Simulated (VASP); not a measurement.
# Ta18N17 (a cell with a defect) in VASP: single point with PBEsol

Aim: the single point of Ta18N17 (a cell with a defect) with PBEsol.

All numbers are computed with VASP 6.6.1; they aren't measurements. Logs are shortened: lines on timing, memory, paths and dates and some standing lists are left out, and cuts for length are marked.

## (1) The cell of the first run

The cell holds a defect, 35 atoms: a = 8.969 Å, b = 8.969 Å, c = 5.792 Å, α = 90.00°, β = 90.00°, γ = 120.00°.

## (2) Single point, PBEsol

Input file INCAR:

```
PREC     = Accurate       # precision mode
ENCUT    = 520            # plane-wave cutoff, eV
EDIFF    = 1E-6           # SCF threshold, eV
ISMEAR   = 1              # smearing method
SIGMA    = 0.1            # smearing width, eV
LREAL    = Auto         
LASPH    = True           # aspherical terms in the spheres
NELM     = 100            # most SCF steps
ALGO     = Normal         # electronic algorithm
ISIF     = 2              # what is computed and relaxed
LWAVE    = False          # write WAVECAR
LCHARG   = False          # write CHGCAR
GGA      = PS             # functional
NBANDS   = 164            # bands
```

Input file KPOINTS:

```
regular mesh
0
Gamma
  2 2 3
```

Input file POSCAR:

```
Ta18N17
1.0
    7.7675072890      4.4845723683      0.0000000000
   -7.7675072410      4.4845724517      0.0000000000
    0.0000000000      0.0000000000      5.7917586600
Ta N
18 17
Direct
   -0.0015049138      0.0013194894     -0.0004133785
    0.3375873730      0.6621612637     -0.0004784918
    0.6651162910      0.3347376258     -0.0004803239
    0.0011797636      0.6669263932      0.2503282001
    0.3314451747      0.3320437518      0.2492359229
    0.6651884718     -0.0001608820      0.2497905892
   -0.0000232566      0.3345633263      0.2498027258
    0.3329113458     -0.0013696654      0.2503324726
    0.6677463704      0.6682940070      0.2492876748
   -0.0017784419      0.0015634010      0.4995448345
    0.3408105207      0.6589513243      0.4994790187
    0.6640178259      0.3357763881      0.4995418189
    0.0011946928      0.6669224151      0.7487471608
    0.3314842726      0.3320628867      0.7498269490
    0.6652299052     -0.0001455576      0.7492724182
   -0.0000485695      0.3345691149      0.7492909811
    0.3328902669     -0.0013607381      0.7487407679
    0.6677723919      0.6683588860      0.7498104965
    0.1306276436      0.8691895347     -0.0004379761
    0.4684599569      0.5313615534     -0.0004745394
    0.7962015234      0.2036033809     -0.0004417132
    0.0738082641      0.5363837174     -0.0004563860
    0.4028380740      0.1994550832     -0.0004701549
    0.7370783051      0.8696723103     -0.0004445937
    0.1302114658      0.2627883161     -0.0004582073
    0.4633848616      0.9259756059     -0.0005244509
    0.8003773930      0.5970113281     -0.0004843467
    0.1297990404      0.8700201273      0.4995597301
    0.7966561156      0.2031738522      0.4995718579
    0.0769238311      0.5391866332      0.4994914992
    0.4010124785      0.2027932736      0.4995392952
    0.7338569598      0.8667395365      0.4995185966
    0.1330650721      0.2659251645      0.4995767483
    0.4605856659      0.9228461165      0.4995088553
    0.7970264697      0.5987590478      0.4995742313
```

Potentials or basis: VASP PAW PBE potentials, release 64 (Ta_pv, N).

Launch:

```sh
$ cat potpaw_PBE.64/Ta_pv/POTCAR potpaw_PBE.64/N/POTCAR > POTCAR
$ mpirun -np 1 vasp_std > vasp.out
```

OUTCAR:

```text
PREC = Accurate
   ENCUT = 520
   EDIFF = 1E-6
   ISMEAR = 1
   LREAL = Auto
   LASPH = True
   NELM = 100
   ISIF = 2
   GGA = PS

 ion  position               nearest neighbor table
   1  0.998  0.001  1.000-  24 2.03  25 2.03  19 2.05  10 2.90  10 2.90   5 3.31  18 3.31  14 3.31
                             9 3.31   7 3.32  16 3.32   6 3.32  15 3.32   4 3.34   8 3.34  17 3.34
   2  0.338  0.662  1.000-  20 2.03  22 2.05  26 2.05  11 2.90  11 2.90  14 3.27   5 3.27  18 3.27
                             9 3.27  16 3.32   7 3.32   6 3.32  15 3.32  13 3.37   4 3.37   8 3.37
   3  0.665  0.335  1.000-  21 2.04  27 2.04  23 2.04  12 2.90  12 2.90   9 3.31  14 3.31  18 3.31
                             5 3.31  13 3.33   4 3.33  17 3.33   8 3.33  16 3.34  15 3.34   6 3.34
   4  0.001  0.667  0.250-  27 2.15  28 2.15  30 2.15  19 2.15  22 2.16  35 2.17  13 2.89  13 2.91
                             8 2.98   7 2.98   9 3.00  12 3.33   3 3.33  10 3.34   1 3.34   2 3.37
   5  0.331  0.332  0.249-  31 2.13  33 2.14  20 2.14  25 2.15  23 2.16  14 2.89  14 2.90   7 2.98
                             8 3.00   9 3.02  11 3.23   2 3.27  12 3.30   1 3.31  10 3.31   3 3.31
   6  0.665  1.000  0.250-  26 2.15  32 2.15  24 2.15  29 2.16  34 2.16  21 2.16  15 2.89  15 2.90
                             8 2.97   9 2.99   7 3.00  10 3.31   1 3.32   2 3.32  11 3.32   3 3.34
   7  1.000  0.335  0.250-  22 2.15  33 2.15  25 2.15  29 2.16  30 2.16  21 2.16  16 2.89  16 2.90
                             4 2.98   5 2.98   6 3.00  10 3.31   1 3.32   2 3.32  11 3.32   3 3.34
   8  0.333  0.999  0.250-  23 2.15  28 2.15  34 2.15  19 2.15  26 2.16  31 2.17  17 2.89  17 2.91
                             6 2.97   4 2.98   5 3.00  12 3.33   3 3.33  10 3.34   1 3.34   2 3.37
   9  0.668  0.668  0.249-  35 2.13  32 2.14  20 2.14  24 2.15  27 2.16  18 2.89  18 2.90   6 2.99
[... 22 lines left out ...]
  22  0.074  0.536  1.000-   2 2.05  16 2.15   7 2.15  13 2.16   4 2.16
  23  0.403  0.199  1.000-   3 2.04  17 2.15   8 2.15  14 2.16   5 2.16
  24  0.737  0.870  1.000-   1 2.03  18 2.15   9 2.15   6 2.15  15 2.15
[... 9 lines left out ...]
  34  0.461  0.923  0.500-  11 2.05   8 2.15  17 2.15   6 2.16  15 2.16
  35  0.797  0.599  0.500-  12 2.04  18 2.13   9 2.13  13 2.17   4 2.17

  LATTYP: Found a hexagonal cell.
 ALAT       =     8.9691448205
 C/A-ratio  =     0.6457425737

  Lattice vectors:

 A1 = (   7.7675072890,   4.4845723683,   0.0000000000)
 A2 = (  -7.7675072410,   4.4845724517,   0.0000000000)
 A3 = (   0.0000000000,   0.0000000000,   5.7917586600)

Analysis of symmetry for initial positions (statically):
=====================================================================
 Subroutine PRICEL returns:
 Original cell was already a primitive cell.

 Routine SETGRP: Setting up the symmetry group for a
 hexagonal supercell.

 Subroutine GETGRP returns: Found  1 space group operations
 (whereof  1 operations were pure point group operations)
 out of a pool of 24 trial point group operations.

The static configuration has the point symmetry C_1 .

Analysis of symmetry for dynamics (positions and initial velocities):
=====================================================================
 Subroutine PRICEL returns:
 Original cell was already a primitive cell.

 Routine SETGRP: Setting up the symmetry group for a
 hexagonal supercell.

 Subroutine GETGRP returns: Found  1 space group operations
 (whereof  1 operations were pure point group operations)
 out of a pool of 24 trial point group operations.

The dynamic configuration has the point symmetry C_1 .

 Subroutine INISYM returns: Found  1 space group operations
 (whereof  1 operations are pure point group operations),
 and found     1 'primitive' translations

----------------------------------------------------------------------------------------

                                     Primitive cell

  volume of cell :     403.4996

  direct lattice vectors                    reciprocal lattice vectors
     7.767507289  4.484572368  0.000000000     0.064370716  0.111493349  0.000000000
    -7.767507241  4.484572452  0.000000000    -0.064370715  0.111493350  0.000000000
     0.000000000  0.000000000  5.791758660     0.000000000  0.000000000  0.172659128

  length of vectors
     8.969144821  8.969144821  5.791758660     0.128741431  0.128741431  0.172659128

  position of ions in fractional coordinates (direct lattice)
     0.998495086  0.001319489  0.999586622
     0.337587373  0.662161264  0.999521508
     0.665116291  0.334737626  0.999519676
     0.001179764  0.666926393  0.250328200
     0.331445175  0.332043752  0.249235923
     0.665188472  0.999839118  0.249790589
[... 27 lines left out ...]
     0.460585666  0.922846116  0.499508855
     0.797026470  0.598759048  0.499574231

  ion indices of the primitive-cell ions
   primitive index   ion index
                 1           1
                 2           2
                 3           3
                 4           4
                 5           5
                 6           6
[... 27 lines left out ...]
                34          34
                35          35

----------------------------------------------------------------------------------------

 KPOINTS: regular mesh

Automatic generation of k-mesh.
 Grid dimensions read from file:
 generate k-points for:    2    2    3

 Generating k-lattice:

  Cartesian coordinates                     Fractional coordinates (reciprocal lattice)
     0.032185358  0.055746675  0.000000000     0.500000000 -0.000000000  0.000000000
    -0.032185357  0.055746675  0.000000000     0.000000000  0.500000000  0.000000000
     0.000000000  0.000000000  0.057553043     0.000000000  0.000000000  0.333333333

  Length of vectors
     0.064370715  0.064370715  0.057553043

  Shift w.r.t. Gamma in fractional coordinates (k-lattice)
     0.000000000  0.000000000  0.000000000

 Subroutine IBZKPT returns following result:
 ===========================================

 Found      8 irreducible k-points:

 Following reciprocal coordinates:
            Coordinates               Weight
  0.000000  0.000000  0.000000      1.000000
  0.500000  0.000000  0.000000      1.000000
  0.000000  0.500000  0.000000      1.000000
  0.500000  0.500000  0.000000      1.000000
  0.000000  0.000000  0.333333      2.000000
  0.500000  0.000000  0.333333      2.000000
  0.000000  0.500000  0.333333      2.000000
  0.500000  0.500000  0.333333      2.000000
   k-points           NKPTS =      8   k-points in BZ     NKDIM =      8   number of bands    NBANDS=    164
   number of dos      NEDOS =    301   number of ions     NIONS =     35
   total plane-waves  NPLWV = 235200
   dimension x,y,z NGX =    70 NGY =   70 NGZ =   48
   dimension x,y,z NGXF=   140 NGYF=  140 NGZF=   96
   ions per type =              18  17
   NGX,Y,Z   is equivalent  to a cutoff of  12.97, 12.97, 13.78 a.u.
   NGXF,Y,Z  is equivalent  to a cutoff of  25.95, 25.95, 27.56 a.u.
 SYSTEM =  unknown system
   PREC   = accura    normal or accurate (medium, high low for compatibility)
   ISTART =      0    job   : 0-new  1-cont  2-samecut
   ICHARG =      2    charge: 1-file 2-atom 10-const
   ISPIN  =      1    spin polarized calculation?
   LNONCOLLINEAR =      F non collinear calculations
   LSORBIT =      F    spin-orbit coupling
   LASPH  =      T    aspherical Exc in radial PAW
   ENCUT  =  520.0 eV  38.22 Ry    6.18 a.u.  16.68 16.68 10.77*2*pi/ulx,y,z
   NELM   =    100;   NELMIN=  2; NELMDL= -5     # of ELM steps
   EDIFF  = 0.1E-05   stopping-criterion for ELM
   LREAL  =      T    real-space projection
   EDIFFG = 0.1E-04   stopping-criterion for IOM
   NSW    =      0    number of steps for IOM
   IBRION =     -1    ionic relax: 0-MD 1-quasi-New 2-CG
   NFREE  =      0    steps in history (QN), initial steepest desc. (CG)
   ISIF   =      2    stress and relaxation
   ISYM   =      2    0-nonsym 1-usesym 2-fastsym
   POTIM  = 0.5000    time-step for ionic-motion
   TEBEG  =    0.0;   TEEND  =   0.0 temperature during run
   PSTRESS=    0.0 pullay stress
   NELECT =     283.0000    total number of electrons
   NUPDOWN=      -1.0000    fix difference up-down
   EMIN   =  10.00;   EMAX   =-10.00  energy-range for DOS
   EFERMI =   0.00;   METHOD = LEGACY
   ISMEAR =     1;   SIGMA  =   0.10  broadening in eV -4-tet -1-fermi 0-gaus
   EFERMI_NEDOS =   21; number of points for ismear=-14 and -15
   IALGO  =     38    algorithm
   IMIX   =      4    mixing-type and parameters
     AMIX     =   0.40;   BMIX     =  1.00
     AMIX_MAG =   1.60;   BMIX_MAG =  1.00
  volume/ion in A,a.u.               =      11.53        77.80
  Fermi-wavevector in a.u.,A,eV,Ry     =   1.454530  2.748663 28.785256  2.115657
  Thomas-Fermi vector in A             =   2.571670
   LORBIT       =      0    0 simple, 1 ext, 2 COOP (PROOUT), +10 PAW based schemes
   GGA     = PS    functional components
   LHFCALC =     F    Hartree Fock is set to
   AEXX    =    0.0000 exact exchange contribution
   IVDW    =     0    specifies the selected vdW correction
   LEPSILON=     F    determine dielectric tensor
   LRPA    =     F    only Hartree local field effects (RPA)
 non-spin polarized calculation
 Methfessel and Paxton  Order N= 1 SIGMA  =   0.10
  energy-cutoff  :      520.00
  volume of cell :      403.50
 maximum number of plane-waves:     10872
 NGX is ok and might be reduce to    70

 number of electron     282.9999999 magnetization

 Free energy of the ion-electron system (eV)
  ---------------------------------------------------
  ext. energy  EPLUGINS =         0.00000000
  ---------------------------------------------------
  free energy    TOTEN  =      -416.44507120 eV

  energy without entropy =     -416.44101657  energy(sigma->0) =     -416.44371966

 E-fermi :   7.9701     XC(G=0): -13.1390

 val. band max:        7.8322999151   @ k =   0.5000   0.5000   0.0000
 cond. band min:       7.9720291341   @ k =   0.5000   0.5000   0.3333
 fundamental gap:      0.1397292190
 Fermi energy:         7.9701064172

 k-point     1 :       0.0000    0.0000    0.0000
  band No.  band energies     occupation
      1     -28.4137      2.00000
      2     -28.3532      2.00000
      3     -28.3478      2.00000
      4     -28.2835      2.00000
      5     -28.1211      2.00000
      6     -28.0848      2.00000
[... 1237 lines left out ...]
    152       9.3788     -0.00000
    153       9.5377     -0.00000
 [bands above 153 left out]

------------------------ aborting loop because EDIFF is reached ----------------------------------------

  FORCE on cell =-STRESS in cart. coord.  units (eV):
  Direction    XX          YY          ZZ          XY          YZ          ZX
  --------------------------------------------------------------------------------------
  -------------------------------------------------------------------------------------
  Total       -5.7493577     -4.4196389      1.9987534      0.0164589      0.0047270      0.0027640
  in kB      -22.8289928    -17.5490742      7.9364563      0.0653534      0.0187696      0.0109751
  external PRESSURE =     -10.8138702 kB  Pullay stress =       0.0000000 kB

 VOLUME and BASIS-vectors are now :
 -----------------------------------------------------------------------------
  energy-cutoff  :      520.00
  volume of cell :      403.50
      direct lattice vectors                 reciprocal lattice vectors
     7.767507289  4.484572368  0.000000000     0.064370716  0.111493349  0.000000000
    -7.767507241  4.484572452  0.000000000    -0.064370715  0.111493350  0.000000000
     0.000000000  0.000000000  5.791758660     0.000000000  0.000000000  0.172659128

 POSITION                                       TOTAL-FORCE (eV/Angst)
 -----------------------------------------------------------------------------------
      7.74557      4.48374      5.78936         0.003005      0.003425     -0.002918
     -2.52113      4.48345      5.78899         0.000802      0.005252     -0.000999
      2.56622      4.48392      5.78898         0.005733     -0.002694      0.002581
     -5.17119      2.99617      1.44984         0.009087     -0.001831      0.002381
     -0.00465      2.97546      1.44351        -0.006471      0.030495      0.016467
     -2.59940      7.46694      1.44673         0.000889      0.003663      0.000286
[... 27 lines left out ...]
     -3.59061      6.20410      2.89303         0.001068     -0.001280      0.002733
      1.54004      6.25950      2.89341        -0.003613      0.007999     -0.003289
 -----------------------------------------------------------------------------------
    total drift:                               -0.000347      0.002276      0.000808

  FREE ENERGIE OF THE ION-ELECTRON SYSTEM (eV)
  ---------------------------------------------------
  free  energy   TOTEN  =      -416.4450712031 eV

  energy  without entropy=     -416.4410165655  energy(sigma->0) =     -416.44371966
```

Run time: 15 min. Hardware: 1 thread of Intel Xeon 6975P-C (Granite Rapids), shared host; peak memory 0.7 GiB.

Results:

```
Free energy            : -416.4451 eV
Pressure               : -1.1 GPa
Largest force          : 0.043 eV/Å
Band gap on the k mesh : zero (an odd number of electrons rules out a gap without spin polarisation)
```

Forces in eV/Å, atoms in the order of the input:
```
Ta   0.003  0.003 -0.003
Ta   0.001  0.005 -0.001
Ta   0.006 -0.003  0.003
Ta   0.009 -0.002  0.002
Ta  -0.006  0.030  0.016
Ta   0.001  0.004  0.000
Ta  -0.010 -0.002  0.001
Ta   0.001 -0.002  0.000
Ta  -0.017 -0.021  0.007
Ta  -0.014  0.001  0.002
Ta   0.043  0.000  0.004
Ta   0.009  0.001  0.001
Ta   0.008 -0.002 -0.002
Ta  -0.011  0.026 -0.016
Ta  -0.004 -0.002 -0.001
Ta  -0.005  0.002 -0.001
Ta   0.008  0.000 -0.001
Ta  -0.011 -0.026 -0.009
N    0.007  0.000 -0.001
N    0.014  0.000  0.001
N    0.006  0.000 -0.001
N   -0.008  0.007  0.000
N   -0.010 -0.004  0.001
N   -0.001 -0.013  0.001
N   -0.002 -0.001 -0.002
N   -0.004 -0.007  0.004
N   -0.009  0.003  0.002
N    0.002 -0.001 -0.003
N   -0.003 -0.004 -0.004
N    0.001  0.004  0.004
N    0.002 -0.006 -0.002
N    0.001 -0.006  0.001
N   -0.001  0.006 -0.002
N    0.001 -0.001  0.003
N   -0.004  0.008 -0.003
```

Caveat: the k points lie up to 0.40 Å⁻¹ apart, too coarse for converged energies and pressures of a metal; the PAW data sets were made with another functional, which shifts forces and pressure a little; spin-orbit coupling is left out, which moves the levels of the heavy elements; an odd number of electrons without spin polarisation forces a metal; a magnetic or distorted state may lie lower.

The gap in the log of VASP goes by the Fermi energy; the results here count the filled bands.